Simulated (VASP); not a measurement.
Write the native input for VASP 6.6.1 that does the following.

```yaml
Task: single point
Functional: LDA
Potentials_or_basis: VASP PAW LDA potentials, release 64 (Li_sv, Nb_sv, O)
Cutoff: 520 eV
k_mesh: 6 × 6 × 6
Occupations: gaussian, width 0.05 eV
Spin: no spin polarisation
Dipole_correction: no
Further_INCAR_settings: ALGO = Normal; EDIFF = 1e-07; NBANDS = 45
```

The structure of LiNbO3 lies in POSCAR:

```
LiNbO3
1.0
    2.5675806698      1.4887984752      4.5184286557
   -2.5564867384      1.4695832224      4.5184286557
   -0.0110939314     -2.9583816974      4.5184286558
Li Nb O
2 2 6
Direct
    0.2500000000      0.2500000000      0.2500000000
    0.7500000000      0.7500000000      0.7500000000
    0.0000000000      0.0000000000      0.0000000000
    0.5000000000      0.5000000000      0.5000000000
    0.1254341576      0.3745658424      0.7500000000
    0.7500000000      0.1254341576      0.3745658424
    0.3745658424      0.7500000000      0.1254341576
    0.8745658424      0.6254341576      0.2500000000
    0.2500000000      0.8745658424      0.6254341576
    0.6254341576      0.2500000000      0.8745658424
```

This cell differs from its parent crystal: strain +0.0075 x Voigt [0, 0, 0, 0, 0, 1].

One way to write it, as run:

INCAR

```
PREC = Accurate
ENCUT = 520
EDIFF = 1E-7
ISMEAR = 0
SIGMA = 0.05
LREAL = False
LASPH = True
NELM = 100
ALGO = Normal
ISIF = 2
LWAVE = False
LCHARG = True
LELF = True
LVHAR = True
NBANDS = 45
```

KPOINTS

```
regular mesh
0
Gamma
  6 6 6
```

Potentials or basis: VASP PAW LDA potentials, release 64 (Li_sv, Nb_sv, O).

Launch:

```sh
$ cat potpaw_LDA.64/Li_sv/POTCAR potpaw_LDA.64/Nb_sv/POTCAR potpaw_LDA.64/O/POTCAR > POTCAR
$ mpirun -np 1 vasp_std > vasp.out
```

Results of the run:

```yaml
Largest_force: 0.050 eV/Å
Band_gap_on_the_k_mesh: 2.60 eV (least direct gap 2.67 eV)
```

Caveat: the cell differs from its parent crystal (strain +0.0075 x Voigt [0, 0, 0, 0, 0, 1]).

Run time: 9 min on 1 thread of Intel(R) Xeon(R) Platinum 8375C CPU @ 2.90GHz (Ice Lake), on a shared host, peak memory 0.48 GiB.
